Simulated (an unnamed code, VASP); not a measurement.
## GeSe in VASP and in the unnamed code

```xyz
32
Lattice="0.0000 0.0000 8.8602 0.0000 7.7531 -4.4301 -10.9599 0.0000 0.0000" Properties=species:S:1:pos:R:3 pbc="T T T"
Ge   -9.6094    2.9074    3.9244
Ge   -9.6094    2.9074   -0.5057
Ge   -9.6094    6.7840    3.9244
Ge   -9.6094    6.7840   -0.5057
Ge   -4.1294    2.9074    2.7208
Ge   -4.1294    2.9074    7.1509
Ge   -4.1294    6.7840    2.7208
Ge   -4.1294    6.7840   -1.7093
Ge   -6.8305    0.9691    1.7093
Ge   -6.8305    0.9691    6.1394
Ge   -6.8305    4.8457    1.7093
Ge   -6.8305    4.8457   -2.7208
Ge   -1.3505    0.9691    0.5057
Ge   -1.3505    0.9691    4.9358
Ge   -1.3505    4.8457    0.5057
Ge   -1.3505    4.8457    4.9358
Se   -1.5931    2.9074    2.2240
Se   -1.5931    2.9074    6.6541
Se   -1.5931    6.7840    2.2240
Se   -1.5931    6.7840   -2.2061
Se   -7.0730    2.9074    4.4211
Se   -7.0730    2.9074   -0.0090
Se   -7.0730    6.7840    4.4211
Se   -7.0730    6.7840   -0.0090
Se   -3.8869    0.9691    0.0090
Se   -3.8869    0.9691    4.4391
Se   -3.8869    4.8457    0.0090
Se   -3.8869    4.8457    4.4391
Se   -9.3669    0.9691    2.2061
Se   -9.3669    0.9691    6.6362
Se   -9.3669    4.8457    2.2061
Se   -9.3669    4.8457   -2.2240
```

Alike in both runs: task single point; functional PBE; dispersion D3(BJ); k mesh 2 × 2 × 2; occupations gaussian, width 0.01 eV; no spin polarisation.

|  | VASP | unnamed code |
| --- | --- | --- |
| version | VASP 6.6.1 | unnamed code |
| potentials or method | VASP PAW PBE potentials, release 64 (Ge_d, Se) | scalar-relativistic, plane waves, PAW |
| plane-wave cutoff (eV) | 500 | 420 |
| valence electrons in the cell | 320 | 480 |

|  | VASP | unnamed code | unnamed code less VASP |
| --- | --- | --- | --- |
| gap on the k mesh at the Fermi level (eV) | 0.93 | 0.93 | +0.009 |
| least direct gap on the mesh (eV) | 0.93 | 0.93 | +0.009 |
| pressure (GPa) | 0.1 | 0.1 | -0.05 |
| traceless stress, the component that is largest in VASP (GPa) | 0.21 | 0.21 | -0.002 |
| rms of the force components (eV/Å) | 0.032 | 0.039 | +0.0075 |

Atom by atom the forces differ by 0.010 eV/Å (rms over components). VASP's potentials hold 320 valence electrons a cell and the unnamed code's 480, so a difference there can come from the potentials and not from the codes. The unnamed code's warnings: dispersion switch in reach.

Run times:

- unnamed code: 8.4 s of wall time on 8 threads of an Intel Xeon Platinum 8488C (Sapphire Rapids), started by `dft run input.yaml --threads 8 --pin off --max-ram 22528MiB --backend cpu --events-out ev --progress --plain --runs-dir out`.

Each time is that of a single run on a shared host, so it is rough. A run may also have computed things that aren't shown. The unnamed code was a development build.
